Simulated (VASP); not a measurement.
# BeH2 in VASP: notebook

BeH2 is run at these levels: PBE; tasks: single point.

All numbers are computed with VASP 6.6.1; they aren't measurements. Logs are shortened: lines on timing, memory, paths and dates and some standing lists are left out, and cuts for length are marked.

### 1 The cell of the first run

Symmetry: Fm-3m, No. 225, cubic system. Conventional cell: a = 3.957 Å, b = 3.957 Å, c = 3.957 Å, α = 90.00°, β = 90.00°, γ = 90.00°. Within 2.3 Å of Be (site symmetry m-3m) lie 8 H at 1.71 Å. H (site symmetry -43m) has 4 Be at 1.71 Å and 6 H at 1.98 Å within 2.3 Å.

### 2 Single point, PBE

INCAR reads:

```
SYSTEM = BeH2
  ALGO = Normal
  EDIFF = 1E-6
  ENCUT = 600
  GGA = PE
  GGA_COMPAT = .False.
  ISIF = 2
  ISMEAR = 0
  LASPH = .True.
  LCHARG = .True.
  LELF = .True.
  LREAL = .False.
  LVHAR = .True.
  LWAVE = .False.
  NBANDS = 9
  NELM = 120
  PREC = Accurate
  SIGMA = 0.15
```

KPOINTS reads:

```
k-points
0
Gamma
  6 6 6
  0 0 0
```

POSCAR reads:

```
BeH2
1.0
    0.0000000000      1.9785050368      1.9785050368
    1.9785050368      0.0000000000      1.9785050368
    1.9785050368      1.9785050368      0.0000000000
Be H
1 2
Direct
    0.0000000000      0.0000000000      0.0000000000
    0.2500000000      0.2500000000      0.2500000000
    0.7500000000      0.7500000000      0.7500000000
```

Potentials or basis: VASP PAW PBE potentials, release 64 (Be, H).

Command:

```bash
$ cat potpaw_PBE.64/Be/POTCAR potpaw_PBE.64/H/POTCAR > POTCAR
$ mpirun -np 1 vasp_std > vasp.out
```

OUTCAR:

```text
SYSTEM = BeH2
   EDIFF = 1E-6
   ENCUT = 600
   GGA = PE
   ISIF = 2
   ISMEAR = 0
   LASPH = .True.
   LREAL = .False.
   NELM = 120
   PREC = Accurate

 ion  position               nearest neighbor table
   1  0.000  0.000  0.000-
   2  0.250  0.250  0.250-
   3  0.750  0.750  0.750-

  LATTYP: Found a face centered cubic cell.
 ALAT       =     3.9570100736

  Lattice vectors:

 A1 = (   0.0000000000,   1.9785050368,   1.9785050368)
 A2 = (   1.9785050368,   0.0000000000,   1.9785050368)
 A3 = (   1.9785050368,   1.9785050368,   0.0000000000)

Analysis of symmetry for initial positions (statically):
=====================================================================
 Subroutine PRICEL returns:
 Original cell was already a primitive cell.

 Routine SETGRP: Setting up the symmetry group for a
 face centered cubic supercell.

 Subroutine GETGRP returns: Found 48 space group operations
 (whereof 48 operations were pure point group operations)
 out of a pool of 48 trial point group operations.

The static configuration has the point symmetry O_h .

Analysis of symmetry for dynamics (positions and initial velocities):
=====================================================================
 Subroutine PRICEL returns:
 Original cell was already a primitive cell.

 Routine SETGRP: Setting up the symmetry group for a
 face centered cubic supercell.

 Subroutine GETGRP returns: Found 48 space group operations
 (whereof 48 operations were pure point group operations)
 out of a pool of 48 trial point group operations.

The dynamic configuration has the point symmetry O_h .

 Subroutine INISYM returns: Found 48 space group operations
 (whereof 48 operations are pure point group operations),
 and found     1 'primitive' translations

----------------------------------------------------------------------------------------

                                     Primitive cell

  volume of cell :      15.4896

  direct lattice vectors                    reciprocal lattice vectors
     0.000000000  1.978505037  1.978505037    -0.252716061  0.252716061  0.252716061
     1.978505037  0.000000000  1.978505037     0.252716061 -0.252716061  0.252716061
     1.978505037  1.978505037  0.000000000     0.252716061  0.252716061 -0.252716061

  length of vectors
     2.798028656  2.798028656  2.798028656     0.437717058  0.437717058  0.437717058

  position of ions in fractional coordinates (direct lattice)
     0.000000000  0.000000000  0.000000000
     0.250000000  0.250000000  0.250000000
     0.750000000  0.750000000  0.750000000

  ion indices of the primitive-cell ions
   primitive index   ion index
                 1           1
                 2           2
                 3           3

----------------------------------------------------------------------------------------

 KPOINTS: k-points

Automatic generation of k-mesh.
 Grid dimensions read from file:
 generate k-points for:    6    6    6

 Generating k-lattice:

  Cartesian coordinates                     Fractional coordinates (reciprocal lattice)
    -0.042119344  0.042119344  0.042119344     0.166666667  0.000000000  0.000000000
     0.042119344 -0.042119344  0.042119344     0.000000000  0.166666667  0.000000000
     0.042119344  0.042119344 -0.042119344     0.000000000  0.000000000  0.166666667

  Length of vectors
     0.072952843  0.072952843  0.072952843

  Shift w.r.t. Gamma in fractional coordinates (k-lattice)
     0.000000000  0.000000000  0.000000000

 Subroutine IBZKPT returns following result:
 ===========================================

 Found     16 irreducible k-points:

 Following reciprocal coordinates:
            Coordinates               Weight
  0.000000  0.000000  0.000000      1.000000
  0.166667  0.000000  0.000000      8.000000
  0.333333  0.000000  0.000000      8.000000
  0.500000  0.000000  0.000000      4.000000
  0.166667  0.166667  0.000000      6.000000
  0.333333  0.166667  0.000000     24.000000
[... 8 lines left out ...]
 -0.333333  0.333333  0.166667     24.000000
 -0.333333  0.500000  0.166667     12.000000
   k-points           NKPTS =     16   k-points in BZ     NKDIM =     16   number of bands    NBANDS=      9
   number of dos      NEDOS =    301   number of ions     NIONS =      3
   total plane-waves  NPLWV =  13824
   dimension x,y,z NGX =    24 NGY =   24 NGZ =   24
   dimension x,y,z NGXF=    48 NGYF=   48 NGZF=   48
   ions per type =               1   2
   NGX,Y,Z   is equivalent  to a cutoff of  14.26, 14.26, 14.26 a.u.
   NGXF,Y,Z  is equivalent  to a cutoff of  28.52, 28.52, 28.52 a.u.
 SYSTEM =  BeH2
   PREC   = accura    normal or accurate (medium, high low for compatibility)
   ISTART =      0    job   : 0-new  1-cont  2-samecut
   ICHARG =      2    charge: 1-file 2-atom 10-const
   ISPIN  =      1    spin polarized calculation?
   LNONCOLLINEAR =      F non collinear calculations
   LSORBIT =      F    spin-orbit coupling
   LASPH  =      T    aspherical Exc in radial PAW
   ENCUT  =  600.0 eV  44.10 Ry    6.64 a.u.   5.59  5.59  5.59*2*pi/ulx,y,z
   NELM   =    120;   NELMIN=  2; NELMDL= -5     # of ELM steps
   EDIFF  = 0.1E-05   stopping-criterion for ELM
   LREAL  =      F    real-space projection
   EDIFFG = 0.1E-04   stopping-criterion for IOM
   NSW    =      0    number of steps for IOM
   IBRION =     -1    ionic relax: 0-MD 1-quasi-New 2-CG
   NFREE  =      0    steps in history (QN), initial steepest desc. (CG)
   ISIF   =      2    stress and relaxation
   ISYM   =      2    0-nonsym 1-usesym 2-fastsym
   POTIM  = 0.5000    time-step for ionic-motion
   TEBEG  =    0.0;   TEEND  =   0.0 temperature during run
   PSTRESS=    0.0 pullay stress
   NELECT =       4.0000    total number of electrons
   NUPDOWN=      -1.0000    fix difference up-down
   EMIN   =  10.00;   EMAX   =-10.00  energy-range for DOS
   EFERMI =   0.00;   METHOD = LEGACY
   ISMEAR =     0;   SIGMA  =   0.15  broadening in eV -4-tet -1-fermi 0-gaus
   EFERMI_NEDOS =   21; number of points for ismear=-14 and -15
   IALGO  =     38    algorithm
   IMIX   =      4    mixing-type and parameters
     AMIX     =   0.40;   BMIX     =  1.00
     AMIX_MAG =   1.60;   BMIX_MAG =  1.00
  volume/ion in A,a.u.               =       5.16        34.84
  Fermi-wavevector in a.u.,A,eV,Ry     =   1.042512  1.970062 14.787233  1.086831
  Thomas-Fermi vector in A             =   2.177180
   LORBIT       =      0    0 simple, 1 ext, 2 COOP (PROOUT), +10 PAW based schemes
   GGA     = PE    functional components
   LHFCALC =     F    Hartree Fock is set to
   AEXX    =    0.0000 exact exchange contribution
   IVDW    =     0    specifies the selected vdW correction
   LEPSILON=     F    determine dielectric tensor
   LRPA    =     F    only Hartree local field effects (RPA)
 non-spin polarized calculation
 Gauss-broadening in eV      SIGMA  =   0.15
  energy-cutoff  :      600.00
  volume of cell :       15.49
 maximum number of plane-waves:       531
 NGX is ok and might be reduce to    24
   NGX = 11   NGY = 11   NGZ = 11

 number of electron       3.9999999 magnetization

 Free energy of the ion-electron system (eV)
  ---------------------------------------------------
  ext. energy  EPLUGINS =         0.00000000
  ---------------------------------------------------
  free energy    TOTEN  =        -9.21075848 eV

  energy without entropy =       -9.21075634  energy(sigma->0) =       -9.21075741

 E-fermi :   5.3632     XC(G=0): -10.1173

 val. band max:        4.9431554894   @ k =   0.3333   0.3333   0.0000
 cond. band min:       5.7981006767   @ k =  -0.3333   0.3333   0.0000
 fundamental gap:      0.8549451873
 Fermi energy:         5.3632276051

 k-point     1 :       0.0000    0.0000    0.0000
  band No.  band energies     occupation
      1      -8.6057      2.00000
      2       9.1857      0.00000
      3      14.6672      0.00000
      4      14.6672      0.00000
      5      14.6672      0.00000
      6      20.2581      0.00000
      7      20.2581      0.00000
      8      20.2581      0.00000
      9      25.0575      0.00000

 k-point     2 :       0.1667    0.0000    0.0000
  band No.  band energies     occupation
      1      -7.9501      2.00000
      2       6.8847      0.00000
      3      13.1147      0.00000
      4      13.8277      0.00000
      5      13.8277      0.00000
      6      21.5130      0.00000
      7      21.5130      0.00000
      8      21.6168      0.00000
      9      25.7318      0.00000

 k-point     3 :       0.3333    0.0000    0.0000
  band No.  band energies     occupation
      1      -5.9888      2.00000
      2       1.8661      2.00000
      3      12.8554      0.00000
      4      12.8554      0.00000
      5      13.9744      0.00000
      6      18.3387      0.00000
      7      20.4818      0.00000
      8      20.4818      0.00000
      9      27.9943      0.00000

 k-point     4 :       0.5000    0.0000    0.0000
  band No.  band energies     occupation
      1      -3.2113      2.00000
      2      -2.1136      2.00000
      3      12.5340      0.00000
      4      12.5340      0.00000
      5      15.8605      0.00000
      6      15.9063      0.00000
      7      19.5420      0.00000
      8      19.5420      0.00000
      9      27.5510      0.00000
[... 109 lines left out ...]
 k-point    14 :       0.5000    0.3333    0.1667
  band No.  band energies     occupation
      1      -4.4028      2.00000
      2       1.7459      2.00000
      3       7.7122      0.00000
      4       8.9397      0.00000
      5      14.0772      0.00000
      6      17.1993      0.00000
      7      22.2880      0.00000
      8      27.3119      0.00000
      9      28.1195      0.00000

 k-point    15 :      -0.3333    0.3333    0.1667
  band No.  band energies     occupation
      1      -1.7057      2.00000
      2      -1.2652      2.00000
      3       6.9907      0.00000
      4       7.5695      0.00000
      5      15.7366      0.00000
      6      17.0832      0.00000
      7      21.6068      0.00000
      8      25.7993      0.00000
      9      31.6259      0.00000

 k-point    16 :      -0.3333    0.5000    0.1667
  band No.  band energies     occupation
      1      -2.1168      2.00000
      2       0.7848      2.00000
      3       4.8786      2.00000
      4       7.0185      0.00000
      5      13.4199      0.00000
      6      18.3636      0.00000
      7      20.9238      0.00000
      8      28.4980      0.00000
      9      33.8625      0.00000

------------------------ aborting loop because EDIFF is reached ----------------------------------------

  FORCE on cell =-STRESS in cart. coord.  units (eV):
  Direction    XX          YY          ZZ          XY          YZ          ZX
  --------------------------------------------------------------------------------------
  -------------------------------------------------------------------------------------
  Total       -0.0508323     -0.0508323     -0.0508323     -0.0000000     -0.0000000      0.0000000
  in kB       -5.2578535     -5.2578535     -5.2578535     -0.0000000     -0.0000000      0.0000000
  external PRESSURE =      -5.2578535 kB  Pullay stress =       0.0000000 kB

 VOLUME and BASIS-vectors are now :
 -----------------------------------------------------------------------------
  energy-cutoff  :      600.00
  volume of cell :       15.49
      direct lattice vectors                 reciprocal lattice vectors
     0.000000000  1.978505037  1.978505037    -0.252716061  0.252716061  0.252716061
     1.978505037  0.000000000  1.978505037     0.252716061 -0.252716061  0.252716061
     1.978505037  1.978505037  0.000000000     0.252716061  0.252716061 -0.252716061

 POSITION                                       TOTAL-FORCE (eV/Angst)
 -----------------------------------------------------------------------------------
      0.00000      0.00000      0.00000         0.000000      0.000000     -0.000000
      0.98925      0.98925      0.98925        -0.000000     -0.000000     -0.000000
      2.96776      2.96776      2.96776         0.000000      0.000000      0.000000
 -----------------------------------------------------------------------------------
    total drift:                                0.000000      0.000000      0.000000

  FREE ENERGIE OF THE ION-ELECTRON SYSTEM (eV)
  ---------------------------------------------------
  free  energy   TOTEN  =        -9.2107584840 eV

  energy  without entropy=       -9.2107563416  energy(sigma->0) =       -9.21075741
```

Run time: 5.4 s. Hardware: 1 thread of Intel Xeon 8259CL, shared host; peak memory 0.13 GiB.

What came out:

| Quantity | Value |
| --- | --- |
| Free energy | -9.2108 eV |
| Pressure | -0.5 GPa |
| Band gap on the k mesh | zero (band 2 reaches 9.19 eV, above the bottom of band 3 at 4.34 eV) |

Levels at points of the mesh, in eV from the Fermi level:
| k point | band 1 | band 2 | band 3 | band 4 | band 5 | band 6 | band 7 |
| --- | --- | --- | --- | --- | --- | --- | --- |
| (0.00, 0.00, 0.00) | -13.97 | 3.82 | 9.30 | 9.30 | 9.30 | 14.89 | 14.89 |
| (0.50, 0.00, 0.00) | -8.57 | -7.48 | 7.17 | 7.17 | 10.50 | 10.54 | 14.18 |
| (0.50, 0.50, 0.00) | -8.48 | -1.30 | -1.03 | 3.01 | 3.01 | 10.53 | 19.67 |

Caveat: the k points lie up to 0.46 Å⁻¹ apart.

### 3 Single point, PBE

This run uses another cell than the first one, of 5.14 Å³/atom, 0.996 times its volume.

INCAR reads:

```
SYSTEM = BeH2
PREC     = Accurate       ! precision mode
ENCUT    = 600            ! plane-wave cutoff, eV
EDIFF    = 1E-6           ! SCF threshold, eV
ISMEAR   = 0              ! smearing method
SIGMA    = 0.15           ! smearing width, eV
LREAL    = .FALSE.        ! projectors in reciprocal space
LASPH    = .TRUE.         ! aspherical terms in the spheres
NELM     = 120            ! most SCF steps
ALGO     = Normal         ! electronic algorithm
ISIF     = 2              ! what is computed and relaxed
LWAVE    = .FALSE.        ! write WAVECAR
LCHARG   = .TRUE.         ! write CHGCAR
GGA      = PE             ! functional
LELF     = .TRUE.         ! ELF
LVHAR    = .TRUE.       
NBANDS   = 9              ! bands
GGA_COMPAT= .FALSE.
```

KPOINTS reads:

```
regular mesh
0
G
  6 6 6
  0 0 0
```

POSCAR reads:

```
BeH2
1.0
   -1.3971250159      1.3971250159      1.9757595659
    1.3971250159     -1.3971250159      1.9757595659
    1.3971250159      1.3971250159     -1.9757595659
Be H
1 2
Direct
    0.0000000000      0.0000000000      0.0000000000
    0.7500000000      0.2500000000      0.5000000000
    0.2500000000      0.7500000000      0.5000000000
```

Potentials or basis: VASP PAW PBE potentials, release 64 (Be, H).

Command:

```bash
$ cat potpaw_PBE.64/Be/POTCAR potpaw_PBE.64/H/POTCAR > POTCAR
$ mpirun -np 1 vasp_std > vasp.out
```

Run time: 10 s. Hardware: 1 thread of Intel Xeon 8259CL, shared host; peak memory 0.13 GiB.

The run converged. Its results:

| Property | Result |
| --- | --- |
| Free energy | -9.2109 eV |
| Pressure | -0.1 GPa |
| Band gap on the k mesh | zero (band 2 reaches 9.24 eV, above the bottom of band 3 at 4.37 eV) |

Levels at points of the mesh, in eV from the Fermi level:
```tsv
k point	band 1	band 2	band 3	band 4	band 5	band 6	band 7
(0.00, 0.00, 0.00)	-14.01	3.84	9.33	9.33	9.33	14.92	14.92
(0.50, 0.00, 0.00)	-8.60	-7.50	7.19	7.19	10.54	10.57	14.20
(0.50, 0.50, 0.00)	-8.50	-1.31	-1.03	3.01	3.01	10.56	19.73
(0.50, 0.50, 0.50)	-8.50	-1.31	-1.03	3.01	3.01	10.56	19.73
```

Caveat: the k points lie up to 0.53 Å⁻¹ apart.
